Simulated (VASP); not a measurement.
# NiC (P1) in VASP: notebook, part 2 of 2

VASP 6.6.1. Earlier steps stand in the parts before.

**3. Single point, PBE, collinear spin, antiferromagnetic start**

INCAR

```
SYSTEM = NiC
PREC = Accurate
ENCUT = 600
EDIFF = 1E-6
ISMEAR = -1
SIGMA = 0.1
LREAL = .False.
LASPH = .True.
NELM = 200
ALGO = Normal
ISIF = 2
LWAVE = .False.
LCHARG = .True.
ISPIN = 2
MAGMOM = 1 -1 -1 1 0 0 0 0
LORBIT = 11
LMAXMIX = 4
GGA = PE
LELF = .True.
LVHAR = .True.
NBANDS = 42
GGA_COMPAT = .False.
```

KPOINTS

```
regular mesh
0
Gamma
  1 1 1
  0 0 0
```

POSCAR

```
NiC
1.0
    4.7168316108      0.0000000000      0.0000000000
    0.0000000000      4.7168316108      0.0000000000
    0.0000000000      0.0000000000      2.3584158049
Ni C
4 4
Direct
    0.0041960780     -0.0085882350      0.0172156860
   -0.0037254900      0.4968235290      0.0223137250
    0.4903137250     -0.0070980390      0.0170588240
    0.5069411760      0.5096078430      0.0263137250
    0.2468235290      0.2563921570      0.5105490200
    0.2600000000      0.7593725490      0.5264705880
    0.7589803920      0.2423529410      0.5108627450
    0.7417254900      0.7507450980      0.5294509800
```

Potentials or basis: VASP PAW PBE potentials, release 64 (Ni, C).

Command:

```sh
$ cat potpaw_PBE.64/Ni/POTCAR potpaw_PBE.64/C/POTCAR > POTCAR
$ mpirun -np 1 vasp_gam > vasp.out
```

OUTCAR:

```text
SYSTEM = NiC
   PREC = Accurate
   ENCUT = 600
   EDIFF = 1E-6
   ISMEAR = -1
   LREAL = .False.
   LASPH = .True.
   NELM = 200
   ISIF = 2
   ISPIN = 2
   LORBIT = 11
   GGA = PE

 ion  position               nearest neighbor table
   1  0.004  0.991  0.017-   6 2.00   7 2.02   6 2.02   8 2.04   7 2.04   5 2.06   8 2.07   5 2.07
                             3 2.29   2 2.33   2 2.38   3 2.42
   2  0.996  0.497  0.022-   5 2.00   7 2.01   5 2.03   7 2.04   8 2.06   8 2.08   6 2.11   6 2.12
                             4 2.31   1 2.33   1 2.38   4 2.41
   3  0.490  0.993  0.017-   6 1.93   6 1.96   8 2.01   8 2.04   5 2.05   5 2.07   7 2.08   7 2.10
                             4 2.28   1 2.29   1 2.42   4 2.44
   4  0.507  0.510  0.026-   8 1.97   8 1.98   6 2.03   6 2.03   5 2.06   7 2.08   5 2.10   7 2.12
                             3 2.28   2 2.31   2 2.41   3 2.44
   5  0.247  0.256  0.511-   2 2.00   2 2.03   3 2.05   1 2.06   4 2.06   3 2.07   1 2.07   4 2.10

   6  0.260  0.759  0.526-   3 1.93   3 1.96   1 2.00   1 2.02   4 2.03   4 2.03   2 2.11   2 2.12

   7  0.759  0.242  0.511-   2 2.01   1 2.02   2 2.04   1 2.04   4 2.08   3 2.08   3 2.10   4 2.12
[... 320 lines left out ...]
    total drift:                                0.000170      0.000049      0.000070

  FREE ENERGIE OF THE ION-ELECTRON SYSTEM (eV)
  ---------------------------------------------------
  free  energy   TOTEN  =       -46.2179370193 eV

  energy  without entropy=      -45.8093636353  energy(sigma->0) =      -46.01365033

 total charge

# of ion       s       p       d       tot
------------------------------------------
    1        0.694   0.775   8.806  10.275
    2        0.686   0.751   8.797  10.234
    3        0.705   0.800   8.806  10.311
    4        0.694   0.772   8.790  10.255
    5        0.822   1.471   0.000   2.293
    6        0.830   1.477   0.000   2.308
    7        0.821   1.470   0.000   2.292
    8        0.828   1.476   0.000   2.303
--------------------------------------------------
tot          6.081   8.991  35.199  50.271

 magnetization (x)

# of ion       s       p       d       tot
------------------------------------------
    1        0.000   0.000  -0.004  -0.004
    2       -0.000   0.000   0.004   0.004
    3       -0.000   0.000  -0.002  -0.002
    4        0.000   0.000  -0.002  -0.002
    5       -0.000  -0.000   0.000  -0.000
    6        0.000  -0.000   0.000  -0.000
    7        0.000   0.001   0.000   0.001
    8        0.000   0.001   0.000   0.001
--------------------------------------------------
tot          0.000   0.003  -0.004  -0.001
```

Wall time 3 min (1 thread of Intel Xeon 8259CL, shared host); peak memory 0.19 GiB.

What came out:

| Property | Result |
| --- | --- |
| Free energy | -46.2179 eV |
| Pressure | 83.1 GPa |
| Largest force | 4.102 eV/Å |
| Band gap on the k mesh | 0.23 eV |
| Net moment | 0.00 μB per cell |
| Valence electrons inside the program's atomic spheres | Ni 10.28, 10.23, 10.31, 10.26; C 2.29, 2.31, 2.30 |

Forces on the atoms (eV/Å):
```
Ni   2.056 -2.715 -0.423
Ni  -1.300  0.638  0.030
Ni  -2.558 -2.083 -0.165
Ni   1.669  3.713  0.506
C   -0.148 -0.026  0.344
C   -0.326  0.148 -0.260
C    0.102  0.527  0.274
C    0.505 -0.202 -0.306
```

Stress tensor (GPa, compression positive):
```
115.05  -2.11   0.16
 -2.11 114.14  -0.81
  0.16  -0.81  20.20
```

Levels at points of the mesh, in eV from the valence-band top:
Spin up:
| k point | band 24 | band 25 | band 26 | band 27 | band 28 | band 29 | band 30 | band 31 | band 32 | band 33 |
| --- | --- | --- | --- | --- | --- | --- | --- | --- | --- | --- |
| (0.00, 0.00, 0.00) | -0.76 | -0.64 | -0.19 | -0.06 | 0.00 | 0.24 | 0.32 | 0.83 | 2.49 | 4.60 |
Spin down:
| k point | band 24 | band 25 | band 26 | band 27 | band 28 | band 29 | band 30 | band 31 | band 32 | band 33 |
| --- | --- | --- | --- | --- | --- | --- | --- | --- | --- | --- |
| (0.00, 0.00, 0.00) | -0.76 | -0.65 | -0.19 | -0.06 | 0.00 | 0.23 | 0.32 | 0.83 | 2.49 | 4.61 |

Caveat: the k points lie up to 2.66 Å⁻¹ apart; forces of over 1 eV/Å act on the atoms, so gaps and moduli don't describe the material at rest. A k mesh can miss the band edges.

**4. Single point, PBE, collinear spin, antiferromagnetic start**

INCAR

```
PREC = Accurate
ENCUT = 600
EDIFF = 1E-6
ISMEAR = -1
SIGMA = 0.1
LREAL = False
LASPH = True
NELM = 200
ALGO = Normal
ISIF = 2
LWAVE = False
LCHARG = True
ISPIN = 2
MAGMOM = 2 -2 -2 2 0 0 0 0
LORBIT = 11
LMAXMIX = 4
GGA = PE
LELF = True
LVHAR = True
NBANDS = 42
GGA_COMPAT = False
```

KPOINTS

```
Automatic mesh
0
Gamma
  1 1 1
```

POSCAR is that of step 3.

Command:

```sh
$ cat potpaw_PBE.64/Ni/POTCAR potpaw_PBE.64/C/POTCAR > POTCAR
$ mpirun -np 1 vasp_gam > vasp.out
```

Wall time 3 min (1 thread of Intel Xeon 8259CL, shared host); peak memory 0.19 GiB.

Results (log left out):

- Free energy: -46.2179 eV
- Pressure: 83.1 GPa
- Largest force: 4.101 eV/Å
- Band gap on the k mesh: 0.23 eV
- Net moment: 0.00 μB per cell
- Valence electrons inside the program's atomic spheres: Ni 10.28, 10.23, 10.31, 10.26; C 2.29, 2.31, 2.30

Forces in eV/Å, atoms in the order of the input:
```
Ni   2.055 -2.714 -0.423
Ni  -1.300  0.638  0.030
Ni  -2.557 -2.083 -0.165
Ni   1.669  3.712  0.506
C   -0.148 -0.026  0.344
C   -0.326  0.148 -0.259
C    0.102  0.527  0.274
C    0.505 -0.202 -0.306
```

Stress tensor (GPa, compression positive):
```
115.06  -2.11   0.15
 -2.11 114.13  -0.81
  0.15  -0.81  20.17
```

Levels at points of the mesh, in eV from the valence-band top:
Spin up:
| k point | band 26 | band 27 | band 28 | band 29 | band 30 | band 31 |
| --- | --- | --- | --- | --- | --- | --- |
| (0.00, 0.00, 0.00) | -0.19 | -0.06 | 0.00 | 0.23 | 0.32 | 0.82 |
Spin down:
```csv
k point,band 24,band 25,band 26,band 27,band 28,band 29,band 30,band 31,band 32,band 33
"(0.00, 0.00, 0.00)",-0.76,-0.65,-0.19,-0.06,-0.01,0.24,0.31,0.82,2.48,4.59
```

Caveat: the k points lie up to 2.66 Å⁻¹ apart; the starting moments collapsed, and a magnetic state may lie lower; forces of over 1 eV/Å act on the atoms, so gaps and moduli don't describe the material at rest. A k mesh can miss the band edges.
